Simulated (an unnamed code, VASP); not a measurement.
Two plane-wave programs on Re3I

The input INCAR:

```
SYSTEM = Re3I
PREC     = Accurate       ! precision mode
ENCUT    = 600            ! plane-wave cutoff, eV
EDIFF    = 1E-6           ! SCF threshold, eV
ISMEAR   = 0              ! smearing method
SIGMA    = 0.1            ! smearing width, eV
LREAL    = .FALSE.        ! projectors in reciprocal space
LASPH    = .TRUE.         ! aspherical terms in the spheres
NELM     = 150            ! most SCF steps
ALGO     = Normal         ! electronic algorithm
ISIF     = 3              ! what is computed and relaxed
LWAVE    = .FALSE.        ! write WAVECAR
LCHARG   = .FALSE.        ! write CHGCAR
ISPIN    = 2              ! spin polarisation
MAGMOM   = 0.82 0.82 0.82 0 ! initial moments
LORBIT   = 11             ! projections on sites
LMAXMIX  = 4              ! l up to which the mixer works
GGA      = PE             ! functional
IBRION   = 2              ! ionic algorithm
NSW      = 90             ! ionic steps
EDIFFG   = -0.04          ! ionic threshold
```

File KPOINTS:

```
Automatic mesh
0
G
  4 4 4
  0 0 0
```

Contents of POSCAR:

```
Re3I
1.0
    4.3731807516      0.0000000000      0.0000000000
    0.0000000000      4.3731807516      0.0000000000
    0.0000000000      0.0000000000      4.3731807516
Re I
3 1
Direct
    0.0000000000      0.5000000000      0.5000000000
    0.5000000000      0.0000000000      0.5000000000
    0.5000000000      0.5000000000      0.0000000000
    0.0000000000      0.0000000000      0.0000000000
```

Input for the unnamed code:

```yaml
crystal:
  lattice:
    - [4.3731807516, 0.0, 0.0]
    - [0.0, 4.3731807516, 0.0]
    - [0.0, 0.0, 4.3731807516]
  atoms:
    - { symbol: Re, position: [0.0, 0.5, 0.5], spin: 0.82 }
    - { symbol: Re, position: [0.5, 0.0, 0.5], spin: 0.82 }
    - { symbol: Re, position: [0.5, 0.5, 0.0], spin: 0.82 }
    - { symbol: I, position: [0.0, 0.0, 0.0] }
basis:
  ecutwfc: 420
kpoints:
  mp_grid: { grid: [4, 4, 4] }
hamiltonian:
  xc: pbe
scf:
  occupations: { method: gaussian, width: 0.1 }
  lower_state_search: "off"
output:
  forces: true
  stress: true
  eigenvalues: true
  populations: true
magnetization:
  spin_polarized: true
relax:
  adjacent_minimum: "off"
  f_tol: 0.04
  max_steps: 70
  cell: { stress_tol: 0.4 }
```

Alike in both runs: task relaxation of cell and atoms; functional PBE; k mesh 4 × 4 × 4; occupations gaussian, width 0.1 eV; collinear spin.

```csv
,VASP,unnamed code
version,VASP 6.6.1,unnamed code
potentials or method,"VASP PAW PBE potentials, release 64 (Re, I), cutoff 600 eV","scalar-relativistic, plane waves, PAW"
valence electrons in the cell,28,62
```

VASP gave:

```
gap on the k mesh at the Fermi level, each at its own relaxed structure (eV)  : none
net moment per atom (μB)                                                      : 0.00
size of the moment on the site where the two differ most (μB)                 : 0.00
relaxed volume (Å³/atom)                                                      : 16.92
relaxed length of the cell vector where the two differ most in proportion (Å) : 4.075
```

Problem. Estimate the unnamed code's values.

Solution. gap on the k mesh at the Fermi level, each at its own relaxed structure (eV): none; net moment per atom (μB): 0.43; size of the moment on the site where the two differ most (μB): 0.48; relaxed volume (Å³/atom): 16.90; relaxed length of the cell vector where the two differ most in proportion (Å): 4.074.

The net moments are unlike, so the other rows may belong to different states. Site moments also hang on the region over which each program counts them. A gap of «none» marks a metal or a gap that the smearing closes. VASP's potentials hold 28 valence electrons a cell and the unnamed code's 62, so a difference there can come from the potentials and not from the codes.

Neither program's run includes spin-orbit coupling. Noted on VASP's run: the volume moved by over 15 %.

Cost of the runs:

|  | unnamed code | VASP |
| --- | --- | --- |
| wall time | 37 s | not given |
| run on | 1 thread | 1 core |
| processor | Arm Neoverse V1 | virtual AMD Turin |
| launch command | `dft run input.yaml --threads 1 --pin off --max-ram 2560MiB --backend cpu --events-out ev --progress --plain --runs-dir out` | `mpirun -np 1 vasp_std > vasp.out` |

Each run was timed once on a shared host, so it is rough. The unnamed code's time covers its whole relaxation, of 6 steps. The unnamed code was a development build. These times show the scale of the cost.
